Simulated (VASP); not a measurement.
# Si16F (a cell with a defect) in VASP: a series of runs

Si16F (a cell with a defect) is run at these levels: PBEsol; tasks: single point.

Everything below comes from runs of VASP 6.6.1. Logs are shortened: lines on timing, memory, paths and dates and some standing lists are left out, and cuts for length are marked.

### 1 The cell of the first run

The cell holds a defect, 17 atoms: a = 7.679 Å, b = 7.679 Å, c = 7.679 Å, α = 60.00°, β = 60.00°, γ = 60.00°.

### 2 Single point, PBEsol

INCAR

```
SYSTEM = Si16F
PREC = Accurate
ENCUT = 520
EDIFF = 1E-6
ISMEAR = 0
SIGMA = 0.05
LREAL = .FALSE.
LASPH = .TRUE.
NELM = 120
ALGO = Normal
ISIF = 2
LWAVE = .FALSE.
LCHARG = .FALSE.
GGA = PS
NELECT = 72.0
NBANDS = 50
GGA_COMPAT = .FALSE.
```

KPOINTS

```
regular mesh
0
G
  1 1 1
  0 0 0
```

POSCAR

```
Si16F
1.0
    0.0000000000      5.4300000000      5.4300000000
    5.4300000000      0.0000000000      5.4300000000
    5.4300000000      5.4300000000      0.0000000000
Si F
16 1
Direct
   -0.0036872007      0.1941223757     -0.0667894107
    0.1642310313      0.1274264273      0.1518684162
    0.0876350829      0.0378041436      0.5365336096
    0.1634348987      0.2977343462      0.5491873849
    0.0070002762      0.4953831492      0.0885032228
   -0.0997473297      0.7190714549      0.2858909761
    0.0450899632      0.8160665746      0.4133430018
   -0.1229172192      0.7603555249      0.8064711786
    0.3844406077     -0.2247822284      0.1500630755
    0.6547425414     -0.1047931860      0.0971721915
    0.4571434622     -0.0716907919      0.4463464088
    0.8231182320     -0.4311489871      0.6519478821
    0.0599879374      0.8456415285     -0.0757299263
    0.7138464088      0.4850738490      0.0342169429
    0.8552000921      0.3768446593      0.4841868324
    0.4258415285      0.6999796501      0.7879855433
    0.6639682320      1.1367076427     -0.0653573665
```

Potentials or basis: VASP PAW PBE potentials, release 64 (Si, F).

On the command line:

```bash
cat potpaw_PBE.64/Si/POTCAR potpaw_PBE.64/F/POTCAR > POTCAR
mpirun -np 1 vasp_gam > vasp.out
```

OUTCAR:

```text
SYSTEM = Si16F
   PREC = Accurate
   ENCUT = 520
   EDIFF = 1E-6
   ISMEAR = 0
   LREAL = .FALSE.
   LASPH = .TRUE.
   NELM = 120
   ISIF = 2
   GGA = PS
   NELECT = 72.0

 ion  position               nearest neighbor table
   1  0.996  0.194  0.933-   2 2.32  14 2.35   4 2.42  13 2.50  12 2.75   5 3.13
   2  0.164  0.127  0.152-   1 2.32   5 2.34   9 2.37   7 2.48   3 2.49
   3  0.088  0.038  0.537-  15 2.27  11 2.34   4 2.40   2 2.49  13 2.52   7 2.53   8 2.67
   4  0.163  0.298  0.549-  15 2.38   3 2.40   1 2.42  12 2.43  11 2.80   6 3.11
   5  0.007  0.495  0.089-   2 2.34   8 2.36   6 2.42  15 2.48  13 2.49  14 2.53  10 2.91   1 3.13
[... 10 lines left out ...]
  13  0.060  0.846  0.924-   6 2.29  16 2.31   8 2.45   5 2.49   1 2.50   3 2.52  10 2.60
  14  0.714  0.485  0.034-   1 2.35   8 2.42  12 2.43   9 2.50   5 2.53  16 2.93
  15  0.855  0.377  0.484-  12 2.26   3 2.27   4 2.38   6 2.39   5 2.48
  16  0.426  0.700  0.788-  11 2.28  13 2.31  12 2.49  14 2.93   9 2.95
  17  0.664  0.137  0.935-  10 1.65

  LATTYP: Found a face centered cubic cell.
 ALAT       =    10.8600000000

  Lattice vectors:

 A1 = (   0.0000000000,   5.4300000000,   5.4300000000)
 A2 = (   5.4300000000,   0.0000000000,   5.4300000000)
 A3 = (   5.4300000000,   5.4300000000,   0.0000000000)

Analysis of symmetry for initial positions (statically):
=====================================================================
 Subroutine PRICEL returns:
 Original cell was already a primitive cell.

 Routine SETGRP: Setting up the symmetry group for a
 face centered cubic supercell.

 Subroutine GETGRP returns: Found  1 space group operations
 (whereof  1 operations were pure point group operations)
 out of a pool of 48 trial point group operations.

The static configuration has the point symmetry C_1 .

Analysis of symmetry for dynamics (positions and initial velocities):
=====================================================================
 Subroutine PRICEL returns:
 Original cell was already a primitive cell.

 Routine SETGRP: Setting up the symmetry group for a
 face centered cubic supercell.

 Subroutine GETGRP returns: Found  1 space group operations
 (whereof  1 operations were pure point group operations)
 out of a pool of 48 trial point group operations.

The dynamic configuration has the point symmetry C_1 .

 Subroutine INISYM returns: Found  1 space group operations
 (whereof  1 operations are pure point group operations),
 and found     1 'primitive' translations
[... 106 lines left out ...]
   NFREE  =      0    steps in history (QN), initial steepest desc. (CG)
   ISIF   =      2    stress and relaxation
   ISYM   =      2    0-nonsym 1-usesym 2-fastsym
   POTIM  = 0.5000    time-step for ionic-motion
   TEBEG  =    0.0;   TEEND  =   0.0 temperature during run
   PSTRESS=    0.0 pullay stress
   NELECT =      72.0000    total number of electrons
   NUPDOWN=      -1.0000    fix difference up-down
   EMIN   =  10.00;   EMAX   =-10.00  energy-range for DOS
   EFERMI =   0.00;   METHOD = LEGACY
   ISMEAR =     0;   SIGMA  =   0.05  broadening in eV -4-tet -1-fermi 0-gaus
   EFERMI_NEDOS =   21; number of points for ismear=-14 and -15
   IALGO  =     38    algorithm
   IMIX   =      4    mixing-type and parameters
     AMIX     =   0.40;   BMIX     =  1.00
     AMIX_MAG =   1.60;   BMIX_MAG =  1.00
  volume/ion in A,a.u.               =      18.84       127.11
  Fermi-wavevector in a.u.,A,eV,Ry     =   0.995503  1.881228 13.483726  0.991026
  Thomas-Fermi vector in A             =   2.127527
   LORBIT       =      0    0 simple, 1 ext, 2 COOP (PROOUT), +10 PAW based schemes
   GGA     = PS    functional components
   LHFCALC =     F    Hartree Fock is set to
   AEXX    =    0.0000 exact exchange contribution
   IVDW    =     0    specifies the selected vdW correction
   LEPSILON=     F    determine dielectric tensor
   LRPA    =     F    only Hartree local field effects (RPA)
 non-spin polarized calculation
 Gauss-broadening in eV      SIGMA  =   0.05
  energy-cutoff  :      520.00
  volume of cell :      320.21
 maximum number of plane-waves:      4305
 NGX is ok and might be reduce to    60

 number of electron      72.0000001 magnetization

 Free energy of the ion-electron system (eV)
  ---------------------------------------------------
  ext. energy  EPLUGINS =         0.00000000
  ---------------------------------------------------
  free energy    TOTEN  =       -78.73006648 eV

  energy without entropy =      -78.73006648  energy(sigma->0) =      -78.73006648

 E-fermi :   5.7474     XC(G=0):  -9.5591

 val. band max:        5.5170530378   @ k =   0.0000   0.0000   0.0000
 cond. band min:       5.9737301387   @ k =   0.0000   0.0000   0.0000
 fundamental gap:      0.4566771009
 Fermi energy:         5.7473723316

 k-point     1 :       0.0000    0.0000    0.0000
  band No.  band energies     occupation
      1     -19.5120      2.00000
      2      -7.4336      2.00000
      3      -5.2728      2.00000
      4      -4.7427      2.00000
      5      -4.5643      2.00000
      6      -4.1673      2.00000
[... 40 lines left out ...]
     47       8.7771      0.00000
     48       9.2303      0.00000
 [bands above 48 left out]

------------------------ aborting loop because EDIFF is reached ----------------------------------------

  FORCE on cell =-STRESS in cart. coord.  units (eV):
  Direction    XX          YY          ZZ          XY          YZ          ZX
  --------------------------------------------------------------------------------------
  -------------------------------------------------------------------------------------
  Total       31.8323929     34.0946878     17.9519599      2.6347667      1.5257599      3.7431400
  in kB      159.2760163    170.5955964     89.8241191     13.1832736      7.6342660     18.7291110
  external PRESSURE =     139.8985773 kB  Pullay stress =       0.0000000 kB

 VOLUME and BASIS-vectors are now :
 -----------------------------------------------------------------------------
  energy-cutoff  :      520.00
  volume of cell :      320.21
      direct lattice vectors                 reciprocal lattice vectors
     0.000000000  5.430000000  5.430000000    -0.092081031  0.092081031  0.092081031
     5.430000000  0.000000000  5.430000000     0.092081031 -0.092081031  0.092081031
     5.430000000  5.430000000  0.000000000     0.092081031  0.092081031 -0.092081031

 POSITION                                       TOTAL-FORCE (eV/Angst)
 -----------------------------------------------------------------------------------
      6.12142     10.47731      6.46406        -0.016150      0.240290     -0.440081
      1.51657      1.71642      1.58370         0.095040      0.056818      0.121045
      3.11865      3.38924      0.68113        -0.379365      0.017766     -0.245047
      4.59878      3.86954      2.50415         0.142578      0.064860      0.108539
      3.17050      0.51858      2.72794        -0.317986     -0.162797     -0.087060
      5.45695      6.44076      8.79293        -0.331507     -0.574975      0.141621
[... 9 lines left out ...]
      8.07965      6.59108      6.11321         0.040535      0.772767      0.036813
      5.81743      8.68046      4.34767         0.880913     -0.472211      0.227925
 -----------------------------------------------------------------------------------
    total drift:                                0.000648      0.000143     -0.000323

  FREE ENERGIE OF THE ION-ELECTRON SYSTEM (eV)
  ---------------------------------------------------
  free  energy   TOTEN  =       -78.7300664813 eV

  energy  without entropy=      -78.7300664813  energy(sigma->0) =      -78.73006648
```

OSZICAR:

```text
N       E                     dE             d eps       ncg     rms          rms(c)
DAV:   1     0.415956607365E+03    0.41596E+03   -0.33070E+04   100   0.128E+03
DAV:   2    -0.389007541216E+02   -0.45486E+03   -0.43104E+03   134   0.224E+02
DAV:   3    -0.823272803348E+02   -0.43427E+02   -0.42259E+02   128   0.678E+01
DAV:   4    -0.835026856636E+02   -0.11754E+01   -0.11671E+01   128   0.129E+01
DAV:   5    -0.835323626348E+02   -0.29677E-01   -0.29652E-01   120   0.217E+00    0.160E+01
DAV:   6    -0.794640087541E+02    0.40684E+01   -0.80354E+00   112   0.104E+01    0.917E+00
DAV:   7    -0.787783515883E+02    0.68566E+00   -0.27440E+00   128   0.524E+00    0.320E+00
DAV:   8    -0.787351865443E+02    0.43165E-01   -0.41258E-01   120   0.257E+00    0.118E+00
DAV:   9    -0.787289434624E+02    0.62431E-02   -0.42022E-02   128   0.932E-01    0.569E-01
DAV:  10    -0.787300244913E+02   -0.10810E-02   -0.25445E-02   128   0.737E-01    0.296E-01
DAV:  11    -0.787295427880E+02    0.48170E-03   -0.35436E-03   120   0.355E-01    0.182E-01
DAV:  12    -0.787300300480E+02   -0.48726E-03   -0.39892E-03   128   0.313E-01    0.900E-02
DAV:  13    -0.787300047377E+02    0.25310E-04   -0.91505E-04   120   0.185E-01    0.224E-02
DAV:  14    -0.787300685313E+02   -0.63794E-04   -0.36219E-04   128   0.724E-02    0.299E-02
DAV:  15    -0.787300620028E+02    0.65285E-05   -0.75377E-05   152   0.580E-02    0.576E-03
DAV:  16    -0.787300668499E+02   -0.48470E-05   -0.27354E-05   104   0.205E-02    0.669E-03
DAV:  17    -0.787300664813E+02    0.36852E-06   -0.98424E-07    88   0.660E-03
   1 F= -.78730066E+02 E0= -.78730066E+02  d E =-.526245E-10
```

Wall time 1.9 min (1 thread of Intel Xeon 8481C, shared host); peak memory 0.44 GiB.

Results:

```
Free energy   : -78.7301 eV
Largest force : 1.183 eV/Å
```

Forces on the atoms (eV/Å):
```
Si  -0.016  0.240 -0.440
Si   0.095  0.057  0.121
Si  -0.379  0.018 -0.245
Si   0.143  0.065  0.109
Si  -0.318 -0.163 -0.087
Si  -0.332 -0.575  0.142
Si   0.342  0.352 -0.666
Si  -0.706 -0.185  0.350
Si  -1.108 -0.056  0.412
Si   0.384  0.167 -0.730
Si   0.088  0.011  0.413
Si   0.725 -0.110 -0.038
Si   0.044  0.187  0.161
Si   0.118  0.178  0.450
Si  -0.002 -0.488 -0.217
Si   0.041  0.773  0.037
F    0.881 -0.472  0.228
```

Caveat: the k points lie up to 1.00 Å⁻¹ apart, too coarse for converged energies, forces and pressures; the cell carries a net charge on a neutralising background, which shifts energy and pressure; the cell is charged against a uniform background, so pressure and absolute levels hang on convention; the PAW data sets were made with another functional, which shifts forces and pressure a little.

### 3 Single point, PBEsol

INCAR

```
PREC = Accurate
ENCUT = 520
EDIFF = 1E-6
ISMEAR = 0
SIGMA = 0.05
LREAL = False
LASPH = True
NELM = 120
ALGO = Normal
ISIF = 2
LWAVE = False
LCHARG = False
GGA = PS
NELECT = 72.0
NBANDS = 50
GGA_COMPAT = False
```

KPOINTS

```
regular mesh
0
Gamma
  1 1 1
```

POSCAR

```
Si16F
1.0
    0.0000000000      5.4300000000      5.4300000000
    5.4300000000      0.0000000000      5.4300000000
    5.4300000000      5.4300000000      0.0000000000
Si F
16 1
Direct
    0.0323464088      0.0671874770     -0.0216565378
   -0.0607183241      0.2786652855      0.1889348987
   -0.1113127993      0.2354691529      0.5316008287
    0.1365267956      0.2800509208      0.6194249540
   -0.0633974217      0.6240375691      0.0200780847
    0.1874040516      0.6862018416      0.0381239411
   -0.0219294659      0.5728311234      0.3721333333
    0.0270544199      0.6420630755      0.6007225599
    0.5951236648     -0.1496323204      0.0935413444
    0.6927678637      0.0609842541      0.1446337937
    0.7045489871     -0.1608224678      0.4922314917
    0.7846616943     -0.0842736648      0.7301896869
    0.5120074586      0.4330859116     -0.0111133517
    0.6082978821      0.5194956722      0.1641700737
    0.3862471455      0.4911583794      0.5130042357
    0.6041796501      0.5225695212      0.6234862799
    0.3386307551      0.9450725599      0.2402836096
```

Potentials or basis: VASP PAW PBE potentials, release 64 (Si, F).

On the command line:

```bash
cat potpaw_PBE.64/Si/POTCAR potpaw_PBE.64/F/POTCAR > POTCAR
mpirun -np 1 vasp_gam > vasp.out
```

OUTCAR:

```text
PREC = Accurate
   ENCUT = 520
   EDIFF = 1E-6
   ISMEAR = 0
   LREAL = False
   LASPH = True
   NELM = 120
   ISIF = 2
   GGA = PS
   NELECT = 72.0

 ion  position               nearest neighbor table
   1  0.032  0.067  0.978-  10 2.27   4 2.35   6 2.43   2 2.46
   2  0.939  0.279  0.189-   5 2.29  14 2.31   3 2.33   1 2.46
   3  0.889  0.235  0.532-  16 2.31   2 2.33  12 2.45   4 2.52   7 2.54
[... 269 lines left out ...]
  -------------------------------------------------------------------------------------
  Total       23.5314672     26.7272344     29.4385576      2.6362904      5.7779017     -2.5383917
  in kB      117.7416462    133.7319327    147.2982628     13.1908976     28.9102100    -12.7010534
  external PRESSURE =     132.9239472 kB  Pullay stress =       0.0000000 kB

 VOLUME and BASIS-vectors are now :
 -----------------------------------------------------------------------------
  energy-cutoff  :      520.00
  volume of cell :      320.21
      direct lattice vectors                 reciprocal lattice vectors
     0.000000000  5.430000000  5.430000000    -0.092081031  0.092081031  0.092081031
     5.430000000  0.000000000  5.430000000     0.092081031 -0.092081031  0.092081031
     5.430000000  5.430000000  0.000000000     0.092081031  0.092081031 -0.092081031

 POSITION                                       TOTAL-FORCE (eV/Angst)
 -----------------------------------------------------------------------------------
      5.67723      5.48805      0.54047         0.068781      0.011980      0.139807
      2.53907      6.12622      6.61345         0.292258     -0.158340     -0.055172
      4.16519      7.71216      6.10417         0.340799     -0.084867      0.142223
      4.88415      4.10482      2.26202         0.157537      0.013268      0.210148
      3.49755      5.19478      8.47428         0.182132     -0.052059      0.083160
      3.93309      1.22462      4.74368        -0.050094     -0.023821      0.194121
[... 9 lines left out ...]
      6.22308      6.66623      6.11825        -0.123830     -0.073879     -0.175004
      6.43648      3.14351      6.97051         0.026239     -0.311324     -0.020384
 -----------------------------------------------------------------------------------
    total drift:                                0.000074     -0.000342      0.000069

  FREE ENERGIE OF THE ION-ELECTRON SYSTEM (eV)
  ---------------------------------------------------
  free  energy   TOTEN  =       -79.4558636369 eV

  energy  without entropy=      -79.4558636369  energy(sigma->0) =      -79.45586364
```

Run time: 55 s. Hardware: 1 thread of Intel Xeon 8481C, shared host; peak memory 0.46 GiB.

Results:

- Free energy: -79.4559 eV
- Largest force: 0.461 eV/Å

Forces on the atoms (eV/Å):
```
Si   0.069  0.012  0.140
Si   0.292 -0.158 -0.055
Si   0.341 -0.085  0.142
Si   0.158  0.013  0.210
Si   0.182 -0.052  0.083
Si  -0.050 -0.024  0.194
Si  -0.061 -0.221  0.073
Si  -0.008 -0.151 -0.125
Si  -0.206  0.307  0.030
Si  -0.033  0.144 -0.023
Si  -0.234  0.250  0.055
Si  -0.176  0.419 -0.078
Si  -0.113  0.001 -0.076
Si  -0.073  0.033 -0.225
Si   0.011 -0.104 -0.151
Si  -0.124 -0.074 -0.175
F    0.026 -0.311 -0.020
```

Caveat: the k points lie up to 1.00 Å⁻¹ apart, too coarse for converged energies, forces and pressures; the cell carries a net charge on a neutralising background, which shifts energy and pressure; the cell is charged against a uniform background, so pressure and absolute levels hang on convention; the PAW data sets were made with another functional, which shifts forces and pressure a little.

(Continued in part 2 of 2.)
